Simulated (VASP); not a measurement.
The system is In3GaSbN.

```
CELL_PARAMETERS angstrom
4.47648 0.00000 0.00000
-2.23824 3.87675 0.00000
0.00000 0.00000 8.42845
ATOMIC_POSITIONS crystal
In 0.66667 0.33333 0.25815
In 0.66667 0.33333 0.74185
In 0.66667 0.33333 0.00000
Ga 0.66667 0.33333 0.50000
Sb 0.00000 0.00000 0.00000
N 0.33333 0.66667 0.00000
```

The cell was generated, and may not be a known phase.

| Property | Result |
| --- | --- |
| Program | VASP 6.6.1 |
| Task | relaxation of cell and atoms |
| Functional | PBE |
| Potentials or basis | VASP PAW PBE potentials, release 64 (In_d, Ga_d, Sb_d_GW, N) |
| Cutoff | 700 eV |
| k mesh | 6 × 6 × 2 |
| Occupations | gaussian, width 0.1 eV |
| Spin | no spin polarisation |

At the start: pressure 39.6 GPa; volume 24.38 Å³/atom.

**Question.** Where does the relaxation end?

**Answer.** Over 10 steps the energy falls by 1555.8 meV/atom and the volume is 36.74 Å³/atom (+50.7 %); space group P-6m2 (No. 187, to 0.1 Å) before and after.

The path:
```
step  energy change (eV)  largest force (eV/Å)  pressure (GPa)  volume (Å³)
   1              0.0000                0.3681           39.62       146.27
   2             -7.7843                0.0596           -3.17       292.87
   3             -9.2841                0.2496            1.31       210.30
   4             -9.2859                0.2131           -0.09       222.13
   5             -9.3053                0.2297            0.53       216.34
   6             -9.3044                0.2342            0.70       214.84
   7             -9.3259                0.2014            0.16       218.76
   8             -9.3282                0.1858           -0.06       220.53
   9             -9.3315                0.1332           -0.05       220.51
  10             -9.3349                0.0030           -0.01       220.45
```

Final structure:
```
CELL_PARAMETERS angstrom
4.72671 0.00000 0.00000
-2.36336 4.09345 0.00000
0.00000 0.00000 11.39348
ATOMIC_POSITIONS crystal
In 0.66667 0.33333 0.25534
In 0.66667 0.33333 0.74466
In 0.66667 0.33333 0.00000
Ga 0.66667 0.33333 0.50000
Sb 0.00000 0.00000 0.00000
N 0.33333 0.66667 0.00000
```

Caveat: the k points lie up to 0.28 Å⁻¹ apart in the final cell, too coarse for converged energies and pressures of a metal; the volume moved by over 15 % at a fixed basis, so the end points are rough.

Timing: the PBE cell relaxation behind this (6 atoms in its input) needed 18 min on one MPI rank of Intel Xeon 6975P-C (Granite Rapids). Launch command: `mpirun -np 1 vasp_std > vasp.out`. The host was shared with other jobs, which can slow a run.
